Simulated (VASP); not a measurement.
A run of VASP 6.6.1 is set up as follows.

The input INCAR:

```
SYSTEM = BP
ALGO = Normal
EDIFF = 1E-6
ENCUT = 520
GGA = PE
ISIF = 2
ISMEAR = 0
LASPH = .TRUE.
LCHARG = .TRUE.
LELF = .TRUE.
LREAL = .FALSE.
LVHAR = .TRUE.
LWAVE = .FALSE.
NBANDS = 11
NELM = 100
PREC = Accurate
SIGMA = 0.01
```

File KPOINTS:

```
k-points
0
G
  6 6 6
  0 0 0
```

POSCAR

```
BP
1.0
    0.0179056203      2.2635381325      2.2635381325
    2.2635381325      0.0179056203      2.2635381325
    2.2635381325      2.2635381325      0.0179056203
B P
1 1
Direct
    0.0003197658      0.0003197658      0.0003197658
    0.2496802342      0.2496802342      0.2496802342
```

Potentials or basis: VASP PAW PBE potentials, release 64 (B, P).

Command:

```console
$ cat potpaw_PBE.64/B/POTCAR potpaw_PBE.64/P/POTCAR > POTCAR
$ mpirun -np 1 vasp_std > vasp.out
```

(1) What does it give for the pressure?

(2) Predict the largest force.

(3) What does it give for the band gap on the k mesh?

Results:

(1) 4.3 GPa.

(2) 0.007 eV/Å.

(3) 1.24 eV, indirect (least direct gap 3.25 eV).

Caveat: the cell differs from its parent crystal (epitaxial 111 strain -1.0%).

The PBE single point behind this (2 atoms in its input) took 12 s of wall time on one MPI rank of Intel Xeon 8259CL. The host was shared, so the time is rough.
